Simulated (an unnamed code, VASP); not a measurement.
## AlN: VASP beside the unnamed code

INCAR

```
SYSTEM = AlN
PREC = Accurate
ENCUT = 520
EDIFF = 1E-6
ISMEAR = -1
SIGMA = 0.02
LREAL = .False.
LASPH = .True.
NELM = 100
ALGO = Normal
ISIF = 2
LWAVE = .False.
LCHARG = .True.
GGA = PE
LELF = .True.
LVHAR = .True.
NBANDS = 16
```

KPOINTS

```
regular mesh
0
Gamma
  11 11 6
  0 0 0
```

Contents of POSCAR:

```
AlN
1.0
    3.1110021516     -0.0466650323     -0.0466650323
   -1.5959141792      2.7175394106     -0.0170805873
   -0.0746700000     -0.0746700000      4.9780000000
Al N
2 2
Direct
    0.3333333333      0.6666666667      0.0000000000
    0.6666666667      0.3333333333      0.5000000000
    0.3333333333      0.6666666667      0.3850000000
    0.6666666667      0.3333333333      0.8850000000
```

Input for the unnamed code:

```yaml
crystal:
  lattice:
    - [3.1110021516, -0.0466650323, -0.0466650323]
    - [-1.5959141792, 2.7175394106, -0.0170805873]
    - [-0.07467, -0.07467, 4.978]
  atoms:
    - { symbol: Al, position: [0.3333333333, 0.6666666667, 0.0] }
    - { symbol: Al, position: [0.6666666667, 0.3333333333, 0.5] }
    - { symbol: "N", position: [0.3333333333, 0.6666666667, 0.385] }
    - { symbol: "N", position: [0.6666666667, 0.3333333333, 0.885] }
kpoints:
  mp_grid: { grid: [11, 11, 6] }
  band_path:
    path:
      - [0.0, 0.0, 0.0]
      - [0.0, 0.0, 0.5]
      - [-0.5, 0.5, 0.0]
      - [0.0, 0.0, 0.0]
      - [0.0, -0.5, 0.0]
      - [-0.5, 0.0, 0.5]
      - [0.0, 0.0, 0.0]
      - [-0.5, 0.0, 0.0]
      - [0.0, -0.5, 0.5]
    npoints: 5
scf:
  occupations: { method: fermi_dirac, width: 0.02 }
hamiltonian:
  xc: pbe
  pseudopotentials: { kind: all_electron, lapw: { basis_error: 0.001 } }
output:
  forces: true
  stress: true
  eigenvalues: true
```

Change from the starting cell: equal xy, yz and zx shear strains of -3 %.

Alike in both runs: task single point; functional PBE; k mesh 11 × 11 × 6; occupations fermi-dirac, width 0.02 eV; no spin polarisation.

|  | VASP | unnamed code |
| --- | --- | --- |
| version | VASP 6.6.1 | unnamed code |
| potentials or method | VASP PAW PBE potentials, release 64 (Al, N), cutoff 520 eV | all-electron LAPW, scalar-relativistic |

The unnamed code gave:

| Item | Value |
| --- | --- |
| gap on the k mesh at the Fermi level (eV) | 4.09 |
| pressure (GPa) | 4.2 |
| traceless stress, the component that is largest in VASP (GPa) | 5.39 |
| rms of the force components (eV/Å) | 0.275 |

Estimate VASP's values.

gap on the k mesh at the Fermi level (eV): 4.09; pressure (GPa): 4.1; traceless stress, the component that is largest in VASP (GPa): 5.43; rms of the force components (eV/Å): 0.276.

Atom by atom the forces differ by 0.001 eV/Å (rms over components). The unnamed code ran all-electron here, and VASP with PAW potentials.

Time and hardware:

|  | VASP | unnamed code |
| --- | --- | --- |
| wall time | not given | 114 s |
| run on | 1 core | 1 thread |
| processor | Intel Xeon 6975P-C (Granite Rapids) | Intel Xeon 6975P-C (Granite Rapids) |
| launch command | `mpirun -np 1 vasp_std > vasp.out` | `dft run input.yaml --threads 1 --pin off --max-ram 4096MiB --backend cpu --events-out ev --progress --plain --runs-dir out` |

Each run was timed once on a shared host, so it is rough. A time includes anything else that the run computed. The unnamed code was a development build.
